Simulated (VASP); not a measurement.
# Hf2S (P6_3/mmc) in VASP: a series of runs, part 2 of 2

VASP 6.6.1.

**4. Single point, r2SCAN (18.21 Å³/atom)**

This run uses another cell than the first one, of 18.21 Å³/atom.

POSCAR

```
Hf2S
1.0
    3.3020740992      0.0000000000      0.0000000000
   -1.6510370496      2.8596800551      0.0000000000
    0.0000000000      0.0000000000     11.5733245613
Hf S
4 2
Direct
    0.6666666667      0.3333333333      0.8998639604
    0.3333333333      0.6666666667      0.3998639604
    0.6666666667      0.3333333333      0.6001360396
    0.3333333333      0.6666666667      0.1001360396
    0.0000000000      0.0000000000      0.7500000000
    0.0000000000      0.0000000000      0.2500000000
```

INCAR.step1

```
PREC = Accurate ; ENCUT = 520
ISMEAR = 0 ; SIGMA = 0.1
LREAL = False ; LASPH = True
NELM = 80 ; NBANDS = 35
GGA = PE ; ALGO = Normal
EDIFF = 1E-4 ; LWAVE = True
LCHARG = False
```

INCAR.step2

```
PREC = Accurate ; ENCUT = 520
EDIFF = 1E-6 ; ISMEAR = 0
SIGMA = 0.1 ; LREAL = False
LASPH = True ; NELM = 80
ALGO = Normal ; ISIF = 2
LWAVE = False ; LCHARG = False
METAGGA = R2SCAN ; LMIXTAU = True
NBANDS = 35 ; ISTART = 1
```

KPOINTS

```
regular mesh
0
Gamma
  12 12 4
```

Potentials or basis: VASP PAW PBE potentials, release 64 (Hf_pv, S).

Command:

```sh
$ cat potpaw_PBE.64/Hf_pv/POTCAR potpaw_PBE.64/S/POTCAR > POTCAR
$ cp INCAR.step1 INCAR
$ mpirun -np 1 vasp_std > vasp.out
$ cp INCAR.step2 INCAR
$ mpirun -np 1 vasp_std > vasp.out
```

OUTCAR:

```text
PREC = Accurate
   ENCUT = 520
   EDIFF = 1E-6
   ISMEAR = 0
   LREAL = False
   LASPH = True
   NELM = 80
   ISIF = 2
   METAGGA = R2SCAN
   ISTART = 1

 ion  position               nearest neighbor table
   1  0.667  0.333  0.900-   5 2.58   5 2.58   5 2.58   4 3.00   4 3.00   4 3.00   3 3.47
   2  0.333  0.667  0.400-   6 2.58   6 2.58   6 2.58   3 3.00   3 3.00   3 3.00   4 3.47
   3  0.667  0.333  0.600-   5 2.58   5 2.58   5 2.58   2 3.00   2 3.00   2 3.00   1 3.47
   4  0.333  0.667  0.100-   6 2.58   6 2.58   6 2.58   1 3.00   1 3.00   1 3.00   2 3.47
   5  0.000  0.000  0.750-   1 2.58   3 2.58   1 2.58   3 2.58   1 2.58   3 2.58
   6  0.000  0.000  0.250-   2 2.58   4 2.58   2 2.58   4 2.58   2 2.58   4 2.58

  LATTYP: Found a hexagonal cell.
 ALAT       =     3.3020740992
 C/A-ratio  =     3.5048651889

  Lattice vectors:

 A1 = (   3.3020740992,   0.0000000000,   0.0000000000)
 A2 = (  -1.6510370496,   2.8596800551,   0.0000000000)
 A3 = (   0.0000000000,   0.0000000000,  11.5733245613)

Analysis of symmetry for initial positions (statically):
=====================================================================
 Subroutine PRICEL returns:
 Original cell was already a primitive cell.

 Routine SETGRP: Setting up the symmetry group for a
 hexagonal supercell.

 Subroutine GETGRP returns: Found 24 space group operations
 (whereof 12 operations were pure point group operations)
 out of a pool of 24 trial point group operations.

The static configuration has the point symmetry D_3d.
 The point group associated with its full space group is D_6h.

Analysis of symmetry for dynamics (positions and initial velocities):
=====================================================================
 Subroutine PRICEL returns:
 Original cell was already a primitive cell.

 Routine SETGRP: Setting up the symmetry group for a
 hexagonal supercell.

 Subroutine GETGRP returns: Found 24 space group operations
 (whereof 12 operations were pure point group operations)
 out of a pool of 24 trial point group operations.

The dynamic configuration has the point symmetry D_3d.
 The point group associated with its full space group is D_6h.

 Subroutine INISYM returns: Found 24 space group operations
 (whereof 12 operations are pure point group operations),
 and found     1 'primitive' translations

----------------------------------------------------------------------------------------

                                     Primitive cell

  volume of cell :     109.2855

  direct lattice vectors                    reciprocal lattice vectors
     3.302074099  0.000000000  0.000000000     0.302839964  0.174844735  0.000000000
    -1.651037050  2.859680055  0.000000000     0.000000000  0.349689469  0.000000000
     0.000000000  0.000000000 11.573324561     0.000000000  0.000000000  0.086405595

  length of vectors
     3.302074099  3.302074099 11.573324561     0.349689469  0.349689469  0.086405595

  position of ions in fractional coordinates (direct lattice)
     0.666666667  0.333333333  0.899863960
     0.333333333  0.666666667  0.399863960
     0.666666667  0.333333333  0.600136040
     0.333333333  0.666666667  0.100136040
     0.000000000  0.000000000  0.750000000
[... 40 lines left out ...]
  0.083333 -0.000000  0.000000      6.000000
  0.166667  0.000000  0.000000      6.000000
  0.250000  0.000000  0.000000      6.000000
  0.333333 -0.000000  0.000000      6.000000
  0.416667  0.000000  0.000000      6.000000
[... 16 lines left out ...]
  0.250000  0.000000  0.250000     12.000000
  0.333333 -0.000000  0.250000     12.000000
 [... further k-points ...]
   k-points           NKPTS =     57   k-points in BZ     NKDIM =     57   number of bands    NBANDS=     35
   number of dos      NEDOS =    301   number of ions     NIONS =      6
   total plane-waves  NPLWV =  70560
   dimension x,y,z NGX =    28 NGY =   28 NGZ =   90
   dimension x,y,z NGXF=    56 NGYF=   56 NGZF=  180
   ions per type =               4   2
   NGX,Y,Z   is equivalent  to a cutoff of  14.10, 14.10, 12.93 a.u.
   NGXF,Y,Z  is equivalent  to a cutoff of  28.19, 28.19, 25.86 a.u.
 SYSTEM =  unknown system
   PREC   = accura    normal or accurate (medium, high low for compatibility)
   ISTART =      1    job   : 0-new  1-cont  2-samecut
   ICHARG =      0    charge: 1-file 2-atom 10-const
   ISPIN  =      1    spin polarized calculation?
   LNONCOLLINEAR =      F non collinear calculations
   LSORBIT =      F    spin-orbit coupling
   LASPH  =      T    aspherical Exc in radial PAW
   ENCUT  =  520.0 eV  38.22 Ry    6.18 a.u.   6.14  6.14 21.52*2*pi/ulx,y,z
   NELM   =     80;   NELMIN=  2; NELMDL=  0     # of ELM steps
   EDIFF  = 0.1E-05   stopping-criterion for ELM
   LREAL  =      F    real-space projection
   EDIFFG = 0.1E-04   stopping-criterion for IOM
   NSW    =      0    number of steps for IOM
   IBRION =     -1    ionic relax: 0-MD 1-quasi-New 2-CG
   NFREE  =      0    steps in history (QN), initial steepest desc. (CG)
   ISIF   =      2    stress and relaxation
   ISYM   =      2    0-nonsym 1-usesym 2-fastsym
   POTIM  = 0.5000    time-step for ionic-motion
   TEBEG  =    0.0;   TEEND  =   0.0 temperature during run
   PSTRESS=    0.0 pullay stress
   NELECT =      52.0000    total number of electrons
   NUPDOWN=      -1.0000    fix difference up-down
   EMIN   =  10.00;   EMAX   =-10.00  energy-range for DOS
   EFERMI =   0.00;   METHOD = LEGACY
   ISMEAR =     0;   SIGMA  =   0.10  broadening in eV -4-tet -1-fermi 0-gaus
   EFERMI_NEDOS =   21; number of points for ismear=-14 and -15
   IALGO  =     38    algorithm
   IMIX   =      4    mixing-type and parameters
     AMIX     =   0.40;   BMIX     =  1.00
     AMIX_MAG =   1.60;   BMIX_MAG =  1.00
  volume/ion in A,a.u.               =      18.21       122.92
  Fermi-wavevector in a.u.,A,eV,Ry     =   1.278071  2.415205 22.224664  1.633467
  Thomas-Fermi vector in A             =   2.410635
   LORBIT       =      0    0 simple, 1 ext, 2 COOP (PROOUT), +10 PAW based schemes
   METAGGA = R2SCAN    functional components
   LHFCALC =     F    Hartree Fock is set to
   AEXX    =    0.0000 exact exchange contribution
   IVDW    =     0    specifies the selected vdW correction
   LEPSILON=     F    determine dielectric tensor
   LRPA    =     F    only Hartree local field effects (RPA)
 non-spin polarized calculation
 Gauss-broadening in eV      SIGMA  =   0.10
  energy-cutoff  :      520.00
  volume of cell :      109.29
 maximum number of plane-waves:      2964
 NGX is ok and might be reduce to    28

 number of electron      52.0000002 magnetization

 Free energy of the ion-electron system (eV)
  ---------------------------------------------------
  ext. energy  EPLUGINS =         0.00000000
  ---------------------------------------------------
  free energy    TOTEN  =      -203.53350835 eV

  energy without entropy =     -203.51946683  energy(sigma->0) =     -203.52648759

 E-fermi :   6.9721     XC(G=0): -12.4387

 val. band max:        6.9679599513   @ k =   0.0833   0.0833   0.5000
 cond. band min:       6.9735529509   @ k =   0.0833   0.0833   0.0000
 fundamental gap:      0.0055929996
 Fermi energy:         6.9721302275

 k-point     1 :       0.0000    0.0000    0.0000
  band No.  band energies     occupation
      1     -25.5474      2.00000
      2     -25.4043      2.00000
      3     -24.9988      2.00000
      4     -24.8748      2.00000
      5     -24.8748      2.00000
      6     -24.8637      2.00000
[... 901 lines left out ...]
     34      10.3213      0.00000
     35      10.6927      0.00000

 [... further k-points ...]

------------------------ aborting loop because EDIFF is reached ----------------------------------------

  FORCE on cell =-STRESS in cart. coord.  units (eV):
  Direction    XX          YY          ZZ          XY          YZ          ZX
  --------------------------------------------------------------------------------------
  -------------------------------------------------------------------------------------
  Total        6.0184022      6.0184022      5.9210679      0.0000000      0.0000000      0.0000000
  in kB       88.2326644     88.2326644     86.8056973      0.0000000      0.0000000      0.0000000
  external PRESSURE =      87.7570087 kB  Pullay stress =       0.0000000 kB

 VOLUME and BASIS-vectors are now :
 -----------------------------------------------------------------------------
  energy-cutoff  :      520.00
  volume of cell :      109.29
      direct lattice vectors                 reciprocal lattice vectors
     3.302074099  0.000000000  0.000000000     0.302839964  0.174844735  0.000000000
    -1.651037050  2.859680055  0.000000000     0.000000000  0.349689469  0.000000000
     0.000000000  0.000000000 11.573324561     0.000000000  0.000000000  0.086405595

 POSITION                                       TOTAL-FORCE (eV/Angst)
 -----------------------------------------------------------------------------------
      1.65104      0.95323     10.41442         0.000000      0.000000     -0.013426
     -0.00000      1.90645      4.62776        -0.000000     -0.000000     -0.013426
      1.65104      0.95323      6.94557         0.000000      0.000000      0.013426
     -0.00000      1.90645      1.15891        -0.000000     -0.000000      0.013426
      0.00000      0.00000      8.67999        -0.000000      0.000000     -0.000000
      0.00000      0.00000      2.89333         0.000000      0.000000      0.000000
 -----------------------------------------------------------------------------------
    total drift:                                0.000000     -0.000000     -0.000000

  FREE ENERGIE OF THE ION-ELECTRON SYSTEM (eV)
  ---------------------------------------------------
  free  energy   TOTEN  =      -203.5335083516 eV

  energy  without entropy=     -203.5194668315  energy(sigma->0) =     -203.52648759
```

Wall time 15 min (1 thread of Intel Xeon Platinum 8259CL at 2.50GHz (Skylake/Cascade Lake), shared host); peak memory 0.39 GiB.

Results:

```
Free energy            : -203.5335 eV
Pressure               : 8.8 GPa
Largest force          : 0.013 eV/Å
Band gap on the k mesh : zero (bands 26 and 27 overlap by 0.96 eV)
```

Forces in eV/Å, atoms in the order of the input:
```
Hf   0.000  0.000 -0.013
Hf   0.000  0.000 -0.013
Hf   0.000  0.000  0.013
Hf   0.000  0.000  0.013
S    0.000  0.000  0.000
S    0.000  0.000  0.000
```

Stress tensor (GPa, compression positive):
```
8.82 0.00 0.00
0.00 8.82 0.00
0.00 0.00 8.68
```

Caveat: the cell stands under pressure; the PAW data sets were made with another functional, which shifts forces and pressure a little; spin-orbit coupling is left out, which moves the levels of the heavy elements.

**5. Overview**

| cell | gap on the mesh (eV) | pressure (GPa) | largest force (eV/Å) |
| --- | --- | --- | --- |
| a = 3.432, b = 3.432, c = 11.635 Å, angles 90.0, 90.0, 120.0°, 6 atoms, atomic positions A | none | -3.3 | 0.07 |
| a = 3.483, b = 3.483, c = 11.535 Å, angles 90.0, 90.0, 120.0°, 6 atoms, atomic positions B | none | -5.4 | 0.01 |
| a = 3.302, b = 3.302, c = 11.573 Å, angles 90.0, 90.0, 120.0°, 6 atoms, atomic positions C | none | 8.8 | 0.01 |

Alike in all rows: task single point; level r2SCAN; potentials or basis VASP PAW PBE potentials, release 64 (Hf_pv, S); no spin polarisation; k mesh 12 × 12 × 4; cutoff (eV) 520; smearing gaussian 0.1 eV.

Caveats: the PAW data sets were made with another functional, which shifts forces and pressure a little; spin-orbit coupling is left out, which moves the levels of the heavy elements; the cell stands under tension (at least some runs); the stress differs along the axes, from -8 to -1 GPa (at least some runs); the cell stands under pressure (at least some runs).

Total energies depend on the potentials used, so only differences within one code and one set of settings carry meaning.

The gap in the log of VASP goes by the Fermi energy; the results here count the filled bands.